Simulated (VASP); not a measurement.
Input of a VASP 6.6.1 run:

Contents of INCAR:

```
SYSTEM = SiRu
PREC = Accurate
ENCUT = 500
EDIFF = 1E-6
ISMEAR = -1
SIGMA = 0.05
LREAL = .False.
LASPH = .True.
NELM = 120
ALGO = Normal
ISIF = 2
LWAVE = .False.
LCHARG = .False.
GGA = PE
NBANDS = 16
GGA_COMPAT = .False.
```

File KPOINTS:

```
regular mesh
0
Gamma
  9 9 9
  0 0 0
```

The input POSCAR:

```
SiRu
1.0
    2.9161240700      0.0000000000      0.0000000000
    0.0000000000      2.9161240700      0.0000000000
    0.0000000000      0.0000000000      2.9161240700
Ru Si
1 1
Direct
    0.0000000000      0.0000000000      0.0000000000
    0.5000000000      0.5000000000      0.5000000000
```

Potentials or basis: VASP PAW PBE potentials, release 64 (Ru_pv, Si).

The run is started by

```sh
$ cat potpaw_PBE.64/Ru_pv/POTCAR potpaw_PBE.64/Si/POTCAR > POTCAR
$ mpirun -np 1 vasp_std > vasp.out
```

(1) Predict the band gap on the k mesh.

(2) Predict the pressure.

## Answers

(1) zero (band 9 reaches 13.67 eV, above the bottom of band 10 at 13.35 eV).

(2) 5.8 GPa.

Run time: the PBE single point behind this (2 atoms in its input) took 5 s (wall time) on one MPI rank of Intel Xeon 6975P-C (Granite Rapids). The host was shared with other jobs.
